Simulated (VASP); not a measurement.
Here is a VASP 6.6.1 calculation.

File INCAR:

```
SYSTEM = Re
ALGO = Normal
EDIFF = 1E-6
ENCUT = 520
GGA = PS
ISIF = 2
ISMEAR = 0
LASPH = .True.
LCHARG = .False.
LREAL = .False.
LWAVE = .False.
NBANDS = 14
NELM = 80
PREC = Accurate
SIGMA = 0.1
```

Contents of KPOINTS:

```
k-points
0
Gamma
  18 18 10
  0 0 0
```

File POSCAR:

```
Re
1.0
    2.7502953086      0.0000000000      0.0000000000
   -1.3751476543      2.3818256051      0.0000000000
    0.0000000000      0.0000000000      4.4432902328
Re
2
Direct
    0.3333333333      0.6666666667      0.2500000000
    0.6666666667      0.3333333333      0.7500000000
```

Potentials or basis: VASP PAW PBE potentials, release 64 (Re).

The run is started by

```console
$ cat potpaw_PBE.64/Re/POTCAR > POTCAR
$ mpirun -np 1 vasp_std > vasp.out
```

(1) Estimate the pressure.

(2) What does it give for the band gap on the k mesh?

## Answers

(1) 0.0 GPa.

(2) zero (bands 7 and 8 overlap by 3.23 eV).

Caveat: the PAW data sets were made with another functional, which shifts forces and pressure a little; spin-orbit coupling is left out, which moves the levels of the heavy elements.

Run time: the PBEsol single point behind this (2 atoms in its input) took 54 s of wall time on one MPI rank of Intel Xeon 8481C. The host was shared, so the time is rough.
